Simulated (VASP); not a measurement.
Runs of VASP 6.6.1 on GaN. The structure is that of space group F-43m (No. 216), or close to it. The cells are those of the table. 

| cell | gap on the mesh (eV) | pressure (GPa) |
| --- | --- | --- |
| a = 3.147, b = 3.147, c = 3.107 Å, angles 60.4, 60.4, 59.2°, 2 atoms | 2.41 | 10.7 |
| a = 3.188, b = 3.188, c = 3.107 Å, angles 60.8, 60.8, 58.3°, 2 atoms | 2.20 | 4.9 |
| a = 3.227, b = 3.227, c = 3.267 Å, angles 59.6, 59.6, 60.8°, 2 atoms | (a) | -8.7 |
| a = 3.107 Å, angles 60.0°, 2 atoms | 2.62 | (b) |
| a = 3.147, b = 3.147, c = 3.187 Å, angles 59.6, 59.6, 60.8°, 2 atoms | (c) | 4.9 |

Alike in all rows: task single point; level r2SCAN; potentials or basis VASP PAW PBE potentials, release 64 (Ga_d, N_h); no spin polarisation; k mesh 10 × 10 × 10; cutoff (eV) 1460; smearing gaussian 0.05 eV.

Q: Estimate the missing entries.

A: (a) 1.72; (b) 17.2; (c) 2.21.

Caveats: the PAW data sets were made with another functional, which shifts forces and pressure a little; the cell stands under pressure (at least some runs); the stress differs along the axes, from 0 to 7 GPa (at least some runs); the cell stands under tension (at least some runs).

A k mesh can miss the band edges, and the runs leave out spin-orbit coupling on Ga.

Time and hardware: 5 timed runs behind this (r2SCAN single point; inputs of 2 atoms) took 3.9 to 11 min of wall time each (median 7.7 min), on one MPI rank of various AMD EPYC and Intel Xeon processors. Launch command: `mpirun -np 1 vasp_std > vasp.out`. The hosts were shared with other jobs.
